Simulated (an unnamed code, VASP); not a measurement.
**Two plane-wave programs on SnW3**

```xyz
4
Lattice="-2.0285 2.0285 4.1682 2.0285 -2.0285 4.1682 2.0285 2.0285 -4.1682" Properties=species:S:1:pos:R:3 pbc="T T T"
Sn    0.0000    0.0000    0.0000
W     0.0000    0.0000    4.1682
W     2.0285    0.0000    2.0841
W     0.0000    2.0285    2.0841
```

Alike in both runs: functional PBE; k mesh 16 × 16 × 16; occupations gaussian, width 0.1 eV; no spin polarisation.

The unnamed code relaxed the structure, and its values are those at the end. VASP's run is a single point on that final structure, the one shown.

|  | VASP | unnamed code |
| --- | --- | --- |
| version | VASP 6.6.1 | unnamed code |
| potentials or method | VASP PAW PBE potentials, release 64 (Sn_d, W_sv) | scalar-relativistic, plane waves, PAW |
| plane-wave cutoff (eV) | 520 | 420 |
| valence electrons in the cell | 56 | 56 |

The unnamed code gave:

| Property | Result |
| --- | --- |
| gap on the k mesh at the Fermi level (eV) | none |
| pressure (GPa) | 0.0 |

Problem. What did VASP give for the same quantities?

Solution. gap on the k mesh at the Fermi level (eV): none; pressure (GPa): 0.2.

A gap of «none» marks a metal or a gap that the smearing closes.

Spin-orbit coupling is off throughout.

How long it took:

|  | unnamed code | VASP |
| --- | --- | --- |
| wall time | 233 s | not given |
| run on | 1 thread | 1 core |
| processor | Arm Neoverse V2 | Intel Xeon 8259CL |
| launch command | `dft run input.yaml --threads 1 --pin off --max-ram 2560MiB --backend cpu --events-out ev --progress --plain --runs-dir out` | `mpirun -np 1 vasp_std > vasp.out` |

Each time is that of a single run on a host shared with other jobs, which can slow it. The unnamed code's time covers its whole relaxation, of 5 steps. The unnamed code was a development build. These times show the scale of the cost.
